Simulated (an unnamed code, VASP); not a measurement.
# BaTiO3: VASP beside the unnamed code

File POSCAR:

```
BaTiO3
1.0
    2.8400536680     -1.6397057497     -2.3314328258
    0.0000000000      3.2794114995     -2.3314328258
    9.5827226147      5.5325874811      7.8572104649
Ba Ti O
3 3 9
Direct
    0.9961215393      0.9961215393      0.8172699072
    0.9969148384      0.9969148384      0.2242901689
    0.9965181888      0.9965181888      0.5207800381
    0.4836450759      0.4836450759      0.0800368025
    0.4832484264      0.4832484264      0.3765266717
    0.4828517769      0.4828517769      0.6730165408
    0.5101497814      0.0197436915      0.0721815417
    0.5097531319      0.0193470420      0.3686714108
    0.5093564824      0.0189503925      0.6651612799
    0.0197436915      0.5101497814      0.0721815417
    0.0193470420      0.5097531319      0.3686714108
    0.0189503925      0.5093564824      0.6651612799
    0.5099552621      0.5099552621      0.2175819791
    0.5095586126      0.5095586126      0.5140718482
    0.5091619631      0.5091619631      0.8105617173
```

File INCAR.step1:

```
SYSTEM = BaTiO3
PREC = Accurate
ENCUT = 520
ISMEAR = 0
SIGMA = 0.05
LREAL = Auto
LASPH = .True.
NELM = 80
NBANDS = 73
GGA = PE
ALGO = Normal
EDIFF = 1E-4
LWAVE = .True.
LCHARG = .False.
```

The input INCAR.step2:

```
SYSTEM = BaTiO3
PREC = Accurate
ENCUT = 520
EDIFF = 1E-7
ISMEAR = 0
SIGMA = 0.05
LREAL = Auto
LASPH = .True.
NELM = 80
ALGO = Normal
ISIF = 2
LWAVE = .False.
LCHARG = .False.
METAGGA = R2SCAN
LMIXTAU = .True.
NBANDS = 73
ISTART = 1
```

The input KPOINTS:

```
Automatic mesh
0
Gamma
  6 6 2
  0 0 0
```

Input for the unnamed code:

```yaml
crystal:
  lattice:
    - [2.840053668, -1.6397057497, -2.3314328258]
    - [0.0, 3.2794114995, -2.3314328258]
    - [9.5827226147, 5.5325874811, 7.8572104649]
  atoms:
    - { symbol: Ba, position: [0.9961215393, 0.9961215393, 0.8172699072] }
    - { symbol: Ba, position: [0.9969148384, 0.9969148384, 0.2242901689] }
    - { symbol: Ba, position: [0.9965181888, 0.9965181888, 0.5207800381] }
    - { symbol: Ti, position: [0.4836450759, 0.4836450759, 0.0800368025] }
    - { symbol: Ti, position: [0.4832484264, 0.4832484264, 0.3765266717] }
    - { symbol: Ti, position: [0.4828517769, 0.4828517769, 0.6730165408] }
    - { symbol: O, position: [0.5101497814, 0.0197436915, 0.0721815417] }
    - { symbol: O, position: [0.5097531319, 0.019347042, 0.3686714108] }
    - { symbol: O, position: [0.5093564824, 0.0189503925, 0.6651612799] }
    - { symbol: O, position: [0.0197436915, 0.5101497814, 0.0721815417] }
    - { symbol: O, position: [0.019347042, 0.5097531319, 0.3686714108] }
    - { symbol: O, position: [0.0189503925, 0.5093564824, 0.6651612799] }
    - { symbol: O, position: [0.5099552621, 0.5099552621, 0.2175819791] }
    - { symbol: O, position: [0.5095586126, 0.5095586126, 0.5140718482] }
    - { symbol: O, position: [0.5091619631, 0.5091619631, 0.8105617173] }
basis:
  ecutwfc: 500
kpoints:
  mp_grid: { grid: [6, 6, 2] }
hamiltonian:
  xc: r2scan
scf:
  occupations: { method: gaussian, width: 0.05 }
output:
  forces: true
  stress: true
  eigenvalues: true
```

Alike in both runs: task single point; functional r2SCAN; k mesh 6 × 6 × 2; occupations gaussian, width 0.05 eV; no spin polarisation.

```csv
,VASP,unnamed code
version,VASP 6.6.1,unnamed code
potentials or method,"VASP PAW PBE potentials, release 64 (Ba_sv, Ti_sv, O)","scalar-relativistic, plane waves, PAW"
plane-wave cutoff (eV),520,500
valence electrons in the cell,120,120
```

VASP gave:

```
gap on the k mesh at the Fermi level (eV)                     : 1.78
least direct gap on the mesh (eV)                             : 2.68
pressure (GPa)                                                : -2.0
traceless stress, the component that is largest in VASP (GPa) : -0.29
rms of the force components (eV/Å)                            : 0.348
```

What did the unnamed code give for the same quantities?

gap on the k mesh at the Fermi level (eV): 1.75; least direct gap on the mesh (eV): 2.64; pressure (GPa): -3.6; traceless stress, the component that is largest in VASP (GPa): -0.23; rms of the force components (eV/Å): 0.353.

VASP's potentials were made for PBE, not for r2SCAN. Atom by atom the forces differ by 0.072 eV/Å (rms over components).

Spin-orbit coupling is off throughout.

How long it took:

- unnamed code: 22 s of wall time on 2 threads of an Intel Xeon 6975P-C (Granite Rapids), started by `dft run input.yaml --threads 2 --pin off --max-ram 5120MiB --backend cpu --events-out ev --progress --plain --runs-dir out`.

Each run was timed once on a host shared with other jobs, which can slow it. A run may also have computed things that aren't shown. The unnamed code was a development build. These times show the scale of the cost.
